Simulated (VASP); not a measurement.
# H2CNO (C2H4N2O2) (P2_1/c) in VASP: relaxation of cell and atoms with PBE+D3(BJ)

Aim: the relaxation of cell and atoms of H2CNO (C2H4N2O2) with PBE+D3(BJ).

Everything below comes from runs of VASP 6.6.1. Logs are shortened: lines on timing, memory, paths and dates and some standing lists are left out, and cuts for length are marked.

## (1) The cell of the first run

The structure is monoclinic, space group P2_1/c (No. 14). Conventional cell: a = 3.511 Å, b = 6.209 Å, c = 8.977 Å, α = 90.00°, β = 112.63°, γ = 90.00°. Within 1.4 Å of H (site symmetry 1) lie 1 N at 1.05 Å. H (site symmetry 1) has 1 C at 1.10 Å within 1.5 Å. C (site symmetry 1) has 1 H at 1.10 Å and 1 O at 1.25 Å and 1 N at 1.34 Å within 1.5 Å. Within 1.4 Å of N (site symmetry 1) lie 1 H at 1.05 Å and 1 C at 1.34 Å and 1 N at 1.38 Å. Within 1.7 Å of O (site symmetry 1) lie 1 C at 1.25 Å.

## (2) Relaxation of cell and atoms, PBE+D3(BJ)

INCAR reads:

```
PREC = Accurate ; ENCUT = 600
EDIFF = 1E-6 ; ISMEAR = 0
SIGMA = 0.02 ; LREAL = Auto
LASPH = T ; NELM = 100
ALGO = Normal ; ISIF = 3
LWAVE = F ; LCHARG = F
GGA = PE ; IVDW = 12
IBRION = 2 ; NSW = 90
EDIFFG = -0.02
```

KPOINTS reads:

```
regular mesh
0
Gamma
  6 4 4
```

POSCAR reads:

```
H2CNO
1.0
    3.5114186538      0.0000000000     -0.0116785987
    0.0000000000      6.2090204407      0.0000000000
   -3.4268200136      0.0000000000      8.2968091731
H C N O
8 4 4 4
Direct
    0.7075799341      0.8297614786      0.9008538337
    0.2924200659      0.3297614786      0.5991461663
    0.2924200659      0.1702385214      0.0991461663
    0.7075799341      0.6702385214      0.4008538337
    0.9824727418      0.6162743606      0.1282051976
    0.0175272582      0.1162743606      0.3717948024
    0.0175272582      0.3837256394      0.8717948024
    0.9824727418      0.8837256394      0.6282051976
    0.1107477294      0.7801928661      0.1389639171
    0.8892522706      0.2801928661      0.3610360829
    0.8892522706      0.2198071339      0.8610360829
    0.1107477294      0.7198071339      0.6389639171
    0.9371719900      0.8958856977      0.0038670014
    0.0628280100      0.3958856977      0.4961329986
    0.0628280100      0.1041143023      0.9961329986
    0.9371719900      0.6041143023      0.5038670014
    0.3875723436      0.8495433174      0.2643486920
    0.6124276564      0.3495433174      0.2356513080
    0.6124276564      0.1504566826      0.7356513080
    0.3875723436      0.6504566826      0.7643486920
```

Potentials or basis: VASP PAW PBE potentials, release 64 (H, C, N, O).

Started as:

```bash
cat potpaw_PBE.64/H/POTCAR potpaw_PBE.64/C/POTCAR potpaw_PBE.64/N/POTCAR potpaw_PBE.64/O/POTCAR > POTCAR
mpirun -np 1 vasp_std > vasp.out
```

OUTCAR:

```text
PREC = Accurate
   ENCUT = 600
   EDIFF = 1E-6
   ISMEAR = 0
   LREAL = Auto
   LASPH = T
   NELM = 100
   ISIF = 3
   GGA = PE
   IVDW = 12
   IBRION = 2
   NSW = 90
   EDIFFG = -0.02
 IVDW          = 12

 ion  position               nearest neighbor table
   1  0.708  0.830  0.901-  13 1.05
   2  0.292  0.330  0.599-  14 1.05
   3  0.292  0.170  0.099-  15 1.05
   4  0.708  0.670  0.401-  16 1.05
   5  0.982  0.616  0.128-   9 1.10
   6  0.018  0.116  0.372-  10 1.10
   7  0.018  0.384  0.872-  11 1.10
   8  0.982  0.884  0.628-  12 1.10
   9  0.111  0.780  0.139-   5 1.10  17 1.25  13 1.34
  10  0.889  0.280  0.361-   6 1.10  18 1.25  14 1.34
  11  0.889  0.220  0.861-   7 1.10  19 1.25  15 1.34
  12  0.111  0.720  0.639-   8 1.10  20 1.25  16 1.34
  13  0.937  0.896  0.004-   1 1.05   9 1.34  15 1.38
  14  0.063  0.396  0.496-   2 1.05  10 1.34  16 1.38
  15  0.063  0.104  0.996-   3 1.05  11 1.34  13 1.38
  16  0.937  0.604  0.504-   4 1.05  12 1.34  14 1.38
  17  0.388  0.850  0.264-   9 1.25
  18  0.612  0.350  0.236-  10 1.25
  19  0.612  0.150  0.736-  11 1.25
  20  0.388  0.650  0.764-  12 1.25

  LATTYP: Found a simple monoclinic cell.
 ALAT       =     3.5114380746
 B/A-ratio  =     1.7682272359
 C/A-ratio  =     2.3595923668
 COS(beta)  =    -0.0068846112

  Lattice vectors:

 A1 = (   3.5114186538,   0.0000000000,  -0.0116785987)
 A2 = (   0.0000000000,  -6.2090204407,   0.0000000000)
 A3 = (  -0.0845986402,   0.0000000000,  -8.2851305744)

Analysis of symmetry for initial positions (statically):
=====================================================================
 Subroutine PRICEL returns:
 Original cell was already a primitive cell.

 Routine SETGRP: Setting up the symmetry group for a
 simple monoclinic supercell.

 Subroutine GETGRP returns: Found  4 space group operations
 (whereof  2 operations were pure point group operations)
 out of a pool of  4 trial point group operations.

The static configuration has the point symmetry S_2 .
 The point group associated with its full space group is C_2h.

Analysis of symmetry for dynamics (positions and initial velocities):
=====================================================================
 Subroutine PRICEL returns:
 Original cell was already a primitive cell.

 Routine SETGRP: Setting up the symmetry group for a
 simple monoclinic supercell.

 Subroutine GETGRP returns: Found  4 space group operations
 (whereof  2 operations were pure point group operations)
[... 132 lines left out ...]
   ICHARG =      2    charge: 1-file 2-atom 10-const
   ISPIN  =      1    spin polarized calculation?
   LNONCOLLINEAR =      F non collinear calculations
   LSORBIT =      F    spin-orbit coupling
   LASPH  =      T    aspherical Exc in radial PAW
   ENCUT  =  600.0 eV  44.10 Ry    6.64 a.u.   7.01 12.40 17.93*2*pi/ulx,y,z
   NELM   =    100;   NELMIN=  2; NELMDL= -5     # of ELM steps
   EDIFF  = 0.1E-05   stopping-criterion for ELM
   LREAL  =      T    real-space projection
   EDIFFG = -.2E-01   stopping-criterion for IOM
   NSW    =     90    number of steps for IOM
   IBRION =      2    ionic relax: 0-MD 1-quasi-New 2-CG
   NFREE  =      1    steps in history (QN), initial steepest desc. (CG)
   ISIF   =      3    stress and relaxation
   ISYM   =      2    0-nonsym 1-usesym 2-fastsym
   POTIM  = 0.5000    time-step for ionic-motion
   TEBEG  =    0.0;   TEEND  =   0.0 temperature during run
   PSTRESS=    0.0 pullay stress
   NELECT =      68.0000    total number of electrons
   NUPDOWN=      -1.0000    fix difference up-down
   EMIN   =  10.00;   EMAX   =-10.00  energy-range for DOS
   EFERMI =   0.00;   METHOD = LEGACY
   ISMEAR =     0;   SIGMA  =   0.02  broadening in eV -4-tet -1-fermi 0-gaus
   EFERMI_NEDOS =   21; number of points for ismear=-14 and -15
   IALGO  =     38    algorithm
   IMIX   =      4    mixing-type and parameters
     AMIX     =   0.40;   BMIX     =  1.00
     AMIX_MAG =   1.60;   BMIX_MAG =  1.00
  volume/ion in A,a.u.               =       9.03        60.95
  Fermi-wavevector in a.u.,A,eV,Ry     =   1.182055  2.233761 19.010811  1.397255
  Thomas-Fermi vector in A             =   2.318317
   LORBIT       =      0    0 simple, 1 ext, 2 COOP (PROOUT), +10 PAW based schemes
   GGA     = PE    functional components
   LHFCALC =     F    Hartree Fock is set to
   AEXX    =    0.0000 exact exchange contribution
   IVDW    =    12    specifies the selected vdW correction
   LEPSILON=     F    determine dielectric tensor
   LRPA    =     F    only Hartree local field effects (RPA)
 conjugate gradient relaxation of ions
 non-spin polarized calculation
 Gauss-broadening in eV      SIGMA  =   0.02
  energy-cutoff  :      600.00
  volume of cell :      180.64
 maximum number of plane-waves:      6064
   NGX = 15   NGY = 25   NGZ = 35

--------------------------------------- Ionic step        1  -------------------------------------------

 number of electron      67.9999986 magnetization

 Free energy of the ion-electron system (eV)
  ---------------------------------------------------
  ext. energy  EPLUGINS =         0.00000000
  ---------------------------------------------------
  free energy    TOTEN  =      -125.65699440 eV

  energy without entropy =     -125.65699440  energy(sigma->0) =     -125.65699440

------------------------ aborting loop because EDIFF is reached ----------------------------------------

 Edisp (eV)   -1.43466

 E8    (eV) :    -0.3419
[... 159 lines left out ...]
  FREE ENERGIE OF THE ION-ELECTRON SYSTEM (eV)
  ---------------------------------------------------
  free  energy   TOTEN  =      -127.0957036823 eV

  energy  without entropy=     -127.0957036823  energy(sigma->0) =     -127.09570368

[... ionic steps 4 to 16 ...]

--------------------------------------- Ionic step       17  -------------------------------------------

 number of electron      67.9999987 magnetization

------------------------ aborting loop because EDIFF is reached ----------------------------------------
[... 111 lines left out ...]
--------------------------------------- Ionic step       19  -------------------------------------------

 number of electron      67.9999987 magnetization

 Free energy of the ion-electron system (eV)
  ---------------------------------------------------
  ext. energy  EPLUGINS =         0.00000000
  ---------------------------------------------------
  free energy    TOTEN  =      -125.64453511 eV

  energy without entropy =     -125.64453511  energy(sigma->0) =     -125.64453511

 E-fermi :   0.2044     XC(G=0):  -8.6044

 val. band max:        0.0905485178   @ k =   0.5000   0.0000  -0.0000
 cond. band min:       3.5692477618   @ k =   0.5000   0.0000  -0.0000
 fundamental gap:      3.4786992440
 Fermi energy:         0.2044439200

 k-point     1 :       0.0000    0.0000    0.0000
  band No.  band energies     occupation
      1     -21.6243      2.00000
      2     -21.3429      2.00000
      3     -20.5683      2.00000
      4     -20.4918      2.00000
      5     -19.4847      2.00000
      6     -19.1976      2.00000
[... 1141 lines left out ...]
     44       8.8850      0.00000
     45       9.0875      0.00000

 [... further k-points ...]

------------------------ aborting loop because EDIFF is reached ----------------------------------------

 Edisp (eV)   -1.45580

 E8    (eV) :    -0.3473
[... 43 lines left out ...]
  FREE ENERGIE OF THE ION-ELECTRON SYSTEM (eV)
  ---------------------------------------------------
  free  energy   TOTEN  =      -127.1003369234 eV

  energy  without entropy=     -127.1003369234  energy(sigma->0) =     -127.10033692

 reached required accuracy - stopping structural energy minimisation
```

OSZICAR:

```text
N       E                     dE             d eps       ncg     rms          rms(c)
DAV:   1     0.411471674207E+03    0.41147E+03   -0.37552E+04  3780   0.154E+03
DAV:   2    -0.982331643424E+02   -0.50970E+03   -0.49611E+03  4775   0.333E+02
DAV:   3    -0.133051014815E+03   -0.34818E+02   -0.34590E+02  4656   0.928E+01
DAV:   4    -0.133573962784E+03   -0.52295E+00   -0.52148E+00  4728   0.123E+01
[... 130 lines left out ...]
       N       E                     dE             d eps       ncg     rms          rms(c)
DAV:   1    -0.125644549049E+03    0.41038E-03   -0.51793E-03  3810   0.392E-01    0.337E-02
DAV:   2    -0.125644538167E+03    0.10882E-04   -0.14950E-04  4752   0.692E-02    0.142E-02
DAV:   3    -0.125644535155E+03    0.30114E-05   -0.16405E-05  4678   0.212E-02    0.515E-03
DAV:   4    -0.125644535112E+03    0.42911E-07   -0.15476E-06  2633   0.745E-03
  19 F= -.12710034E+03 E0= -.12710034E+03  d E =-.511993E-04
```

CONTCAR:

```text
H2CNO
   1.00000000000000
     3.4972776011421036    0.0000000000000000   -0.0168358944519220
     0.0000000000000000    6.1854629572657593    0.0000000000000000
    -3.4253166316245940    0.0000000000000000    8.2591199308200753
  H               C               N               O
     8     4     4     4
Direct
     0.7052022202831072    0.8280494508791083    0.9001798948123350
     0.2947977797168931    0.3280494508791082    0.5998201051876650
     0.2947977797168931    0.1719505491208918    0.0998201051876650
     0.7052022202831072    0.6719505491208917    0.4001798948123348
     0.9815758605843836    0.6149618573876365    0.1282817706007143
     0.0184241394156165    0.1149618573876367    0.3717182293992856
[... 12 lines left out ...]
     0.6094183250906824    0.1511583920662049    0.7338002671894034
     0.3905816749093178    0.6511583920662046    0.7661997328105966

  0.00000000E+00  0.00000000E+00  0.00000000E+00
  0.00000000E+00  0.00000000E+00  0.00000000E+00
  0.00000000E+00  0.00000000E+00  0.00000000E+00
  0.00000000E+00  0.00000000E+00  0.00000000E+00
  0.00000000E+00  0.00000000E+00  0.00000000E+00
  0.00000000E+00  0.00000000E+00  0.00000000E+00
[... 12 lines left out ...]
  0.00000000E+00  0.00000000E+00  0.00000000E+00
  0.00000000E+00  0.00000000E+00  0.00000000E+00
```

Run time: 31 min. Hardware: 1 thread of Intel Xeon 6975P-C (Granite Rapids), shared host; peak memory 0.5 GiB.

Results:

```yaml
Free_energy: -127.1003 eV
Relaxed_volume: 8.92 Å³/atom
Relaxed_cell: a = 3.497 Å, b = 6.185 Å, c = 8.941 Å, α = 90.00°, β = 112.80°, γ = 90.00°
Space_group_after_relaxing_to_0.05_Å: P2_1/c (No. 14)
Energy_gained_by_relaxing: 0.4 meV/atom
Ionic_steps: 19
Pressure_after_relaxing: 0.0 GPa
Largest_force_after_relaxing: 0.012 eV/Å
Band_gap_on_the_k_mesh: 3.48 eV, direct
Dispersion_energy_per_atom: -0.073 eV
```

Forces in eV/Å, atoms in the order of the input:
```
H   -0.005  0.003 -0.002
H    0.005  0.003  0.002
H    0.005 -0.003  0.002
H   -0.005 -0.003 -0.002
H   -0.004 -0.004  0.000
H    0.004 -0.004  0.000
H    0.004  0.004  0.000
H   -0.004  0.004  0.000
C    0.000  0.003  0.012
C    0.000  0.003 -0.012
C    0.000 -0.003 -0.012
C    0.000 -0.003  0.012
N    0.001 -0.004  0.002
N   -0.001 -0.004 -0.002
N   -0.001  0.004 -0.002
N    0.001  0.004  0.002
O   -0.005  0.005  0.001
O    0.005  0.005 -0.001
O    0.005 -0.005 -0.001
O   -0.005 -0.005  0.001
```

The path:
| step | energy change (eV) | largest force (eV/Å) | pressure (GPa) | volume (Å³) |
| --- | --- | --- | --- | --- |
| 1 | 0.0000 | 0.3691 | 0.22 | 180.64 |
| 2 | 0.1201 | 1.9922 | -2.76 | 180.97 |
| 3 | -0.0040 | 0.0345 | -0.28 | 180.69 |
| 4 | -0.0040 | 0.0391 | -0.26 | 180.69 |
| 5 | -0.0050 | 0.0542 | -0.19 | 180.37 |
| 6 | -0.0055 | 0.1565 | -0.10 | 179.92 |
| 7 | -0.0057 | 0.1420 | -0.08 | 179.85 |
| 8 | -0.0063 | 0.0995 | -0.01 | 179.62 |
| 9 | -0.0070 | 0.0974 | 0.13 | 179.17 |
| 10 | -0.0071 | 0.1144 | 0.18 | 178.97 |
| 11 | -0.0075 | 0.0731 | 0.15 | 178.87 |
| 12 | -0.0080 | 0.0530 | 0.09 | 178.62 |
| 13 | -0.0081 | 0.0412 | 0.02 | 178.61 |
| 14 | -0.0083 | 0.0329 | -0.09 | 178.58 |
| 15 | -0.0084 | 0.0259 | -0.08 | 178.53 |
| 16 | -0.0085 | 0.0443 | -0.06 | 178.48 |
| 17 | -0.0086 | 0.0244 | -0.07 | 178.43 |
| 18 | -0.0086 | 0.0252 | -0.07 | 178.36 |
| 19 | -0.0087 | 0.0122 | -0.02 | 178.31 |

Final structure:
```yaml
crystal:
  lattice:
    - [3.49728, 0.00000, -0.01684]
    - [0.00000, 6.18546, 0.00000]
    - [-3.42532, 0.00000, 8.25912]
  atoms:
    - { symbol: H, position: [0.70520, 0.82805, 0.90018] }
    - { symbol: H, position: [0.29480, 0.32805, 0.59982] }
    - { symbol: H, position: [0.29480, 0.17195, 0.09982] }
    - { symbol: H, position: [0.70520, 0.67195, 0.40018] }
    - { symbol: H, position: [0.98158, 0.61496, 0.12828] }
    - { symbol: H, position: [0.01842, 0.11496, 0.37172] }
    - { symbol: H, position: [0.01842, 0.38504, 0.87172] }
    - { symbol: H, position: [0.98158, 0.88504, 0.62828] }
    - { symbol: C, position: [0.11045, 0.77924, 0.13926] }
    - { symbol: C, position: [0.88955, 0.27924, 0.36074] }
    - { symbol: C, position: [0.88955, 0.22076, 0.86074] }
    - { symbol: C, position: [0.11045, 0.72076, 0.63926] }
    - { symbol: N, position: [0.93635, 0.89569, 0.00386] }
    - { symbol: N, position: [0.06365, 0.39569, 0.49614] }
    - { symbol: N, position: [0.06365, 0.10431, 0.99614] }
    - { symbol: N, position: [0.93635, 0.60431, 0.50386] }
    - { symbol: O, position: [0.39058, 0.84884, 0.26620] }
    - { symbol: O, position: [0.60942, 0.34884, 0.23380] }
    - { symbol: O, position: [0.60942, 0.15116, 0.73380] }
    - { symbol: O, position: [0.39058, 0.65116, 0.76620] }
```
